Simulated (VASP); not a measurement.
# CdSe (F-43m) in VASP: single point with PBEsol

Aim: the single point of CdSe with PBEsol.

Everything below comes from runs of VASP 6.6.1. Logs are shortened: lines on timing, memory, paths and dates and some standing lists are left out, and cuts for length are marked.

### 1 The cell of the first run

Symmetry: F-43m, No. 216, cubic system. The conventional cell has a = 6.141 Å, b = 6.141 Å, c = 6.141 Å, α = 90.00°, β = 90.00°, γ = 90.00°. Cd (site symmetry -43m) has 4 Se at 2.66 Å within 3.5 Å. Se (site symmetry -43m) has 4 Cd at 2.66 Å within 3.5 Å.

### 2 Single point, PBEsol

The input, INCAR:

```
SYSTEM = CdSe
  PREC = Accurate
  ENCUT = 500
  EDIFF = 1E-6
  ISMEAR = -1
  SIGMA = 0.03
  LREAL = .False.
  LASPH = .True.
  NELM = 120
  ALGO = Normal
  ISIF = 2
  LWAVE = .False.
  LCHARG = .True.
  GGA = PS
  LELF = .True.
  LVHAR = .True.
  NBANDS = 16
  GGA_COMPAT = .False.
```

The input, KPOINTS:

```
regular mesh
0
Gamma
  7 7 7
  0 0 0
```

The input, POSCAR:

```
CdSe
1.0
    0.0000000000      3.0702711986      3.0702711986
    3.0702711986      0.0000000000      3.0702711986
    3.0702711986      3.0702711986      0.0000000000
Cd Se
1 1
Direct
    0.0000000000      0.0000000000      0.0000000000
    0.2500000000      0.2500000000      0.2500000000
```

Potentials or basis: VASP PAW PBE potentials, release 64 (Cd, Se).

Launch:

```
$ cat potpaw_PBE.64/Cd/POTCAR potpaw_PBE.64/Se/POTCAR > POTCAR
$ mpirun -np 1 vasp_std > vasp.out
```

OUTCAR:

```text
SYSTEM = CdSe
   PREC = Accurate
   ENCUT = 500
   EDIFF = 1E-6
   ISMEAR = -1
   LREAL = .False.
   LASPH = .True.
   NELM = 120
   ISIF = 2
   GGA = PS

 ion  position               nearest neighbor table
   1  0.000  0.000  0.000-   2 2.66   2 2.66   2 2.66   2 2.66
   2  0.250  0.250  0.250-   1 2.66   1 2.66   1 2.66   1 2.66

  LATTYP: Found a face centered cubic cell.
 ALAT       =     6.1405423972

  Lattice vectors:

 A1 = (   0.0000000000,   3.0702711986,   3.0702711986)
 A2 = (   3.0702711986,   0.0000000000,   3.0702711986)
 A3 = (   3.0702711986,   3.0702711986,   0.0000000000)

Analysis of symmetry for initial positions (statically):
=====================================================================
 Subroutine PRICEL returns:
 Original cell was already a primitive cell.

 Routine SETGRP: Setting up the symmetry group for a
 face centered cubic supercell.

 Subroutine GETGRP returns: Found 24 space group operations
 (whereof 24 operations were pure point group operations)
 out of a pool of 48 trial point group operations.

The static configuration has the point symmetry T_d .

Analysis of symmetry for dynamics (positions and initial velocities):
=====================================================================
 Subroutine PRICEL returns:
 Original cell was already a primitive cell.

 Routine SETGRP: Setting up the symmetry group for a
 face centered cubic supercell.

 Subroutine GETGRP returns: Found 24 space group operations
 (whereof 24 operations were pure point group operations)
 out of a pool of 48 trial point group operations.

The dynamic configuration has the point symmetry T_d .

 Subroutine INISYM returns: Found 24 space group operations
 (whereof 24 operations are pure point group operations),
 and found     1 'primitive' translations

----------------------------------------------------------------------------------------

                                     Primitive cell

  volume of cell :      57.8842

  direct lattice vectors                    reciprocal lattice vectors
     0.000000000  3.070271199  3.070271199    -0.162852063  0.162852063  0.162852063
     3.070271199  0.000000000  3.070271199     0.162852063 -0.162852063  0.162852063
     3.070271199  3.070271199  0.000000000     0.162852063  0.162852063 -0.162852063

  length of vectors
     4.342019169  4.342019169  4.342019169     0.282068048  0.282068048  0.282068048

  position of ions in fractional coordinates (direct lattice)
     0.000000000  0.000000000  0.000000000
     0.250000000  0.250000000  0.250000000

  ion indices of the primitive-cell ions
   primitive index   ion index
                 1           1
                 2           2

----------------------------------------------------------------------------------------

 KPOINTS: regular mesh

Automatic generation of k-mesh.
 Grid dimensions read from file:
 generate k-points for:    7    7    7

 Generating k-lattice:

  Cartesian coordinates                     Fractional coordinates (reciprocal lattice)
    -0.023264580  0.023264580  0.023264580     0.142857143  0.000000000  0.000000000
     0.023264580 -0.023264580  0.023264580     0.000000000  0.142857143  0.000000000
     0.023264580  0.023264580 -0.023264580     0.000000000  0.000000000  0.142857143

  Length of vectors
     0.040295435  0.040295435  0.040295435

  Shift w.r.t. Gamma in fractional coordinates (k-lattice)
     0.000000000  0.000000000  0.000000000

 Subroutine IBZKPT returns following result:
 ===========================================

 Found     20 irreducible k-points:

 Following reciprocal coordinates:
            Coordinates               Weight
  0.000000  0.000000  0.000000      1.000000
  0.142857  0.000000  0.000000      8.000000
  0.285714  0.000000  0.000000      8.000000
  0.428571  0.000000  0.000000      8.000000
  0.142857  0.142857  0.000000      6.000000
  0.285714  0.142857  0.000000     24.000000
[... 12 lines left out ...]
 -0.428571  0.428571  0.142857     24.000000
 -0.285714  0.428571  0.142857     24.000000
   k-points           NKPTS =     20   k-points in BZ     NKDIM =     20   number of bands    NBANDS=     16
   number of dos      NEDOS =    301   number of ions     NIONS =      2
   total plane-waves  NPLWV =  32768
   dimension x,y,z NGX =    32 NGY =   32 NGZ =   32
   dimension x,y,z NGXF=    64 NGYF=   64 NGZF=   64
   ions per type =               1   1
   NGX,Y,Z   is equivalent  to a cutoff of  12.25, 12.25, 12.25 a.u.
   NGXF,Y,Z  is equivalent  to a cutoff of  24.50, 24.50, 24.50 a.u.
 SYSTEM =  CdSe
   PREC   = accura    normal or accurate (medium, high low for compatibility)
   ISTART =      0    job   : 0-new  1-cont  2-samecut
   ICHARG =      2    charge: 1-file 2-atom 10-const
   ISPIN  =      1    spin polarized calculation?
   LNONCOLLINEAR =      F non collinear calculations
   LSORBIT =      F    spin-orbit coupling
   LASPH  =      T    aspherical Exc in radial PAW
   ENCUT  =  500.0 eV  36.75 Ry    6.06 a.u.   7.92  7.92  7.92*2*pi/ulx,y,z
   NELM   =    120;   NELMIN=  2; NELMDL= -5     # of ELM steps
   EDIFF  = 0.1E-05   stopping-criterion for ELM
   LREAL  =      F    real-space projection
   EDIFFG = 0.1E-04   stopping-criterion for IOM
   NSW    =      0    number of steps for IOM
   IBRION =     -1    ionic relax: 0-MD 1-quasi-New 2-CG
   NFREE  =      0    steps in history (QN), initial steepest desc. (CG)
   ISIF   =      2    stress and relaxation
   ISYM   =      2    0-nonsym 1-usesym 2-fastsym
   POTIM  = 0.5000    time-step for ionic-motion
   TEBEG  =    0.0;   TEEND  =   0.0 temperature during run
   PSTRESS=    0.0 pullay stress
   NELECT =      18.0000    total number of electrons
   NUPDOWN=      -1.0000    fix difference up-down
   EMIN   =  10.00;   EMAX   =-10.00  energy-range for DOS
   EFERMI =   0.00;   METHOD = LEGACY
   ISMEAR =    -1;   SIGMA  =   0.03  broadening in eV -4-tet -1-fermi 0-gaus
   EFERMI_NEDOS =   21; number of points for ismear=-14 and -15
   IALGO  =     38    algorithm
   IMIX   =      4    mixing-type and parameters
     AMIX     =   0.40;   BMIX     =  1.00
     AMIX_MAG =   1.60;   BMIX_MAG =  1.00
  volume/ion in A,a.u.               =      28.94       195.31
  Fermi-wavevector in a.u.,A,eV,Ry     =   1.109121  2.095935 16.737199  1.230149
  Thomas-Fermi vector in A             =   2.245657
   LORBIT       =      0    0 simple, 1 ext, 2 COOP (PROOUT), +10 PAW based schemes
   GGA     = PS    functional components
   LHFCALC =     F    Hartree Fock is set to
   AEXX    =    0.0000 exact exchange contribution
   IVDW    =     0    specifies the selected vdW correction
   LEPSILON=     F    determine dielectric tensor
   LRPA    =     F    only Hartree local field effects (RPA)
 non-spin polarized calculation
  energy-cutoff  :      500.00
  volume of cell :       57.88
 maximum number of plane-waves:      1483
   NGX = 15   NGY = 15   NGZ = 15

 number of electron      18.0000008 magnetization

 Free energy of the ion-electron system (eV)
  ---------------------------------------------------
  ext. energy  EPLUGINS =         0.00000000
  ---------------------------------------------------
  free energy    TOTEN  =        -6.17167610 eV

  energy without entropy =       -6.17167192  energy(sigma->0) =       -6.17167401

 E-fermi :   0.8202     XC(G=0):  -8.9690

 val. band max:        0.5904089723   @ k =   0.0000   0.0000   0.0000
 cond. band min:       1.0160757967   @ k =   0.0000   0.0000   0.0000
 fundamental gap:      0.4256668245
 Fermi energy:         0.8202346602

 k-point     1 :       0.0000    0.0000    0.0000
  band No.  band energies     occupation
      1     -11.8759      2.00000
      2      -7.2288      2.00000
      3      -7.2288      2.00000
      4      -7.2288      2.00000
      5      -6.8778      2.00000
      6      -6.8778      2.00000
[... 8 lines left out ...]
     15      11.5883      0.00000
     16      11.5883      0.00000

 k-point     2 :       0.1429    0.0000    0.0000
  band No.  band energies     occupation
      1     -11.8102      2.00000
      2      -7.2082      2.00000
      3      -7.2082      2.00000
      4      -7.1684      2.00000
      5      -6.8787      2.00000
      6      -6.8787      2.00000
[... 8 lines left out ...]
     15      10.7051      0.00000
     16      10.8768      0.00000

 k-point     3 :       0.2857    0.0000    0.0000
  band No.  band energies     occupation
      1     -11.6603      2.00000
      2      -7.1678      2.00000
      3      -7.1678      2.00000
      4      -6.9626      2.00000
      5      -6.8733      2.00000
      6      -6.8733      2.00000
[... 8 lines left out ...]
     15      10.6914      0.00000
     16      10.6914      0.00000

 k-point     4 :       0.4286    0.0000    0.0000
  band No.  band energies     occupation
      1     -11.5385      2.00000
      2      -7.1434      2.00000
      3      -7.1434      2.00000
      4      -6.8589      2.00000
      5      -6.8589      2.00000
      6      -6.6677      2.00000
[... 8 lines left out ...]
     15      12.0067      0.00000
     16      12.0067      0.00000
[... 248 lines left out ...]
 k-point    18 :      -0.4286    0.2857    0.1429
  band No.  band energies     occupation
      1     -11.4661      2.00000
      2      -7.0985      2.00000
      3      -7.0769      2.00000
      4      -6.9119      2.00000
      5      -6.8603      2.00000
      6      -6.5509      2.00000
[... 8 lines left out ...]
     15      12.0065      0.00000
     16      13.2952      0.00000

 k-point    19 :      -0.4286    0.4286    0.1429
  band No.  band energies     occupation
      1     -11.4277      2.00000
      2      -7.0557      2.00000
      3      -7.0406      2.00000
      4      -6.9518      2.00000
      5      -6.8441      2.00000
      6      -6.5200      2.00000
[... 8 lines left out ...]
     15      12.7960      0.00000
     16      13.5898      0.00000

 k-point    20 :      -0.2857    0.4286    0.1429
  band No.  band energies     occupation
      1     -11.4182      2.00000
      2      -7.0707      2.00000
      3      -7.0428      2.00000
      4      -6.9161      2.00000
      5      -6.8672      2.00000
      6      -6.4476      2.00000
[... 8 lines left out ...]
     15      12.2091      0.00000
     16      14.0588      0.00000

------------------------ aborting loop because EDIFF is reached ----------------------------------------

  FORCE on cell =-STRESS in cart. coord.  units (eV):
  Direction    XX          YY          ZZ          XY          YZ          ZX
  --------------------------------------------------------------------------------------
  -------------------------------------------------------------------------------------
  Total       -0.4019822     -0.4019822     -0.4019822      0.0000000      0.0000000      0.0000000
  in kB      -11.1264636    -11.1264636    -11.1264636      0.0000000      0.0000000      0.0000000
  external PRESSURE =     -11.1264636 kB  Pullay stress =       0.0000000 kB

 VOLUME and BASIS-vectors are now :
 -----------------------------------------------------------------------------
  energy-cutoff  :      500.00
  volume of cell :       57.88
      direct lattice vectors                 reciprocal lattice vectors
     0.000000000  3.070271199  3.070271199    -0.162852063  0.162852063  0.162852063
     3.070271199  0.000000000  3.070271199     0.162852063 -0.162852063  0.162852063
     3.070271199  3.070271199  0.000000000     0.162852063  0.162852063 -0.162852063

 POSITION                                       TOTAL-FORCE (eV/Angst)
 -----------------------------------------------------------------------------------
      0.00000      0.00000      0.00000        -0.000000     -0.000000     -0.000000
      1.53514      1.53514      1.53514         0.000000      0.000000      0.000000
 -----------------------------------------------------------------------------------
    total drift:                                0.000000      0.000000      0.000000

  FREE ENERGIE OF THE ION-ELECTRON SYSTEM (eV)
  ---------------------------------------------------
  free  energy   TOTEN  =        -6.1716760968 eV

  energy  without entropy=       -6.1716719188  energy(sigma->0) =       -6.17167401
```

It took 14 s on 1 thread of AMD EPYC 7R13 (Zen 3), shared host; peak memory 0.15 GiB.

What came out:

```
Free energy            : -6.1717 eV
Pressure               : -1.1 GPa
Band gap on the k mesh : 0.43 eV
```

Caveat: semilocal functionals underestimate gaps, and a narrow one can read as zero; the PAW data sets were made with another functional, which shifts forces and pressure a little.
